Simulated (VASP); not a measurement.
## Ga16P16H (a cell with a defect): single point with HSE06

System: Ga16P16H (a cell with a defect).

```
Ga P H
1.0
    -5.45162    5.45162   -5.45162
     5.45162    5.45162    5.45162
     5.45162   -5.45162   -5.45162
Ga P H
16 16 1
Direct
  0.00144 0.99888 0.99742
  0.99514 0.24706 0.74359
  0.99984 0.49808 0.49661
  0.00613 0.75258 0.24909
  0.24901 0.99895 0.74992
  0.25318 0.25058 0.50078
  0.25903 0.50175 0.24893
  0.24922 0.74389 0.99758
  0.50064 0.99525 0.50040
  0.50063 0.24308 0.24903
  0.50063 0.50209 0.00778
  0.50063 0.75247 0.75422
  0.75206 0.99530 0.24901
  0.75228 0.25058 0.00156
  0.74811 0.49805 0.74825
  0.74223 0.74335 0.49053
  0.99651 0.99629 0.74493
  0.99929 0.24690 0.49634
  0.00477 0.50043 0.24906
  0.00200 0.74827 0.99770
  0.25341 0.99964 0.50043
  0.25246 0.24814 0.24907
  0.24495 0.49178 0.99341
  0.24935 0.74831 0.75039
  0.50064 0.99191 0.24900
  0.50064 0.24829 0.00093
  0.50064 0.50047 0.75329
  0.50063 0.74725 0.50428
  0.75192 0.99959 0.00168
  0.74789 0.24688 0.74767
  0.74881 0.49631 0.49724
  0.75630 0.74744 0.24908
  0.50080 0.65225 0.24868
```

| Property | Result |
| --- | --- |
| Program | VASP 6.6.1 |
| Task | single point |
| Functional | HSE06 |
| Potentials or basis | VASP PAW PBE potentials, release 64 (Ga_d, P, H) |
| Cutoff | 400 eV |
| k mesh | 1 × 1 × 1, shifted |
| Occupations | fermi-dirac, width 0.01 eV |
| Spin | no spin polarisation |

```
Largest force : 0.104 eV/Å
```

Forces in eV/Å, atoms in the order of the input:
```
Ga   0.001 -0.003  0.001
Ga   0.015  0.015 -0.020
Ga   0.001  0.001 -0.003
Ga   0.015 -0.019  0.015
Ga  -0.004  0.003  0.000
Ga   0.000 -0.004  0.002
Ga  -0.019  0.065 -0.018
Ga  -0.013 -0.014 -0.022
Ga  -0.020 -0.013 -0.012
Ga   0.008  0.006  0.006
Ga   0.065 -0.023 -0.023
Ga  -0.020  0.014  0.015
Ga  -0.013 -0.021 -0.014
Ga  -0.004  0.000  0.002
Ga   0.000  0.002 -0.003
Ga  -0.020 -0.019  0.066
P    0.013  0.011 -0.035
P   -0.013  0.014  0.013
P    0.012 -0.035  0.010
P   -0.014  0.013  0.013
P    0.013  0.013 -0.012
P   -0.003 -0.001 -0.002
P   -0.037 -0.036  0.084
P    0.012 -0.010  0.014
P    0.014  0.014  0.014
P   -0.002 -0.002 -0.002
P   -0.037  0.015  0.015
P    0.088 -0.039 -0.040
P    0.012  0.014 -0.011
P    0.013 -0.013  0.013
P   -0.003 -0.002 -0.002
P   -0.036  0.086 -0.038
H   -0.022 -0.031 -0.026
```

Levels at points of the mesh, in eV from the Fermi level:
```tsv
k point	band 143	band 144	band 145	band 146	band 147	band 148
(0.25, 0.25, 0.25)	-1.82	-1.82	-0.24	1.86	1.89	1.89
```

Wall time 60 min on 1 thread of Intel Xeon 8259CL, with other jobs on the host, peak memory 0.75 GiB.

Caveat: the k points lie up to 0.81 Å⁻¹ apart, too coarse for converged energies, forces and pressures; the cell carries a net charge on a neutralising background, which shifts energy and pressure; the cell is charged against a uniform background, so pressure and absolute levels hang on convention; the PAW data sets were made with another functional, which shifts forces and pressure a little.
